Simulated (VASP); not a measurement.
Write the native input for VASP 6.6.1 that does the following.

* Task: relaxation of cell and atoms
* Functional: PBE
* Potentials or basis: VASP PAW PBE potentials, release 64 (Os, Cl, Br)
* Cutoff: 500 eV
* k mesh: 12 × 12 × 1
* Occupations: fermi-dirac, width 0.02 eV
* Spin: no spin polarisation
* Dipole correction: yes
* Further INCAR settings: ALGO = Normal; EDIFF = 1e-07; NELMDL = -8; IBRION = 2; EDIFFG = -0.005; NSW = 80; ISIF = 3

The structure of OsBrCl lies in POSCAR:

```
OsBrCl
1.0
    3.7568684400      0.0000000000      0.0000000000
   -1.8784342200      3.2535435077      0.0000000000
    0.0000000000      0.0000000000     18.0000000000
Os Cl Br
1 1 1
Direct
    0.0000000000      0.0000000000      0.5000000000
    0.3333333333      0.6666666667      0.5848088063
    0.6666666667      0.3333333333      0.4151911937
```

One way to write it, as run:

INCAR

```
SYSTEM = OsBrCl
PREC     = Accurate       ! precision mode
ENCUT    = 500            ! plane-wave cutoff, eV
EDIFF    = 1E-7           ! SCF threshold, eV
ISMEAR   = -1             ! smearing method
SIGMA    = 0.02           ! smearing width, eV
LREAL    = .False.        ! projectors in reciprocal space
LASPH    = .True.         ! aspherical terms in the spheres
NELM     = 120            ! most SCF steps
ALGO     = Normal         ! electronic algorithm
ISIF     = 3              ! what is computed and relaxed
LWAVE    = .False.        ! write WAVECAR
LCHARG   = .False.        ! write CHGCAR
LDIPOL   = .True.       
IDIPOL   = 3            
DIPOL    = 0.5 0.5 0.500
GGA      = PE             ! functional
IBRION   = 2              ! ionic algorithm
NSW      = 80             ! ionic steps
EDIFFG   = -0.005         ! ionic threshold
GGA_COMPAT= .False.      
NELMIN   = 4            
NELMDL   = -8           
LATTICE_CONSTRAINTS= .TRUE. .TRUE. .FALSE.
```

KPOINTS

```
regular mesh
0
Gamma
  12 12 1
  0 0 0
```

Potentials or basis: VASP PAW PBE potentials, release 64 (Os, Cl, Br).

Run with:

```sh
$ cat potpaw_PBE.64/Os/POTCAR potpaw_PBE.64/Cl/POTCAR potpaw_PBE.64/Br/POTCAR > POTCAR
$ mpirun -np 1 vasp_std > vasp.out
```

It gave:

```
Relaxed cell                          : a = 3.752 Å, b = 3.752 Å, c = 18.000 Å, α = 90.00°, β = 90.00°, γ = 120.00°
Space group after relaxing (to 0.1 Å) : P3m1 (No. 156)
Energy gained by relaxing             : 265.0 meV/atom
Ionic steps                           : 18
Band gap on the k mesh                : 1.27 eV
```

Caveat: the relaxation moved the vacuum too, so the length across it says nothing of the material; spin-orbit coupling is left out, which moves the levels of the heavy elements.

Wall time 17 min on 1 thread of Intel(R) Xeon(R) Platinum 8259CL CPU @ 2.50GHz (Skylake/Cascade Lake), on a shared host, peak memory 0.39 GiB.
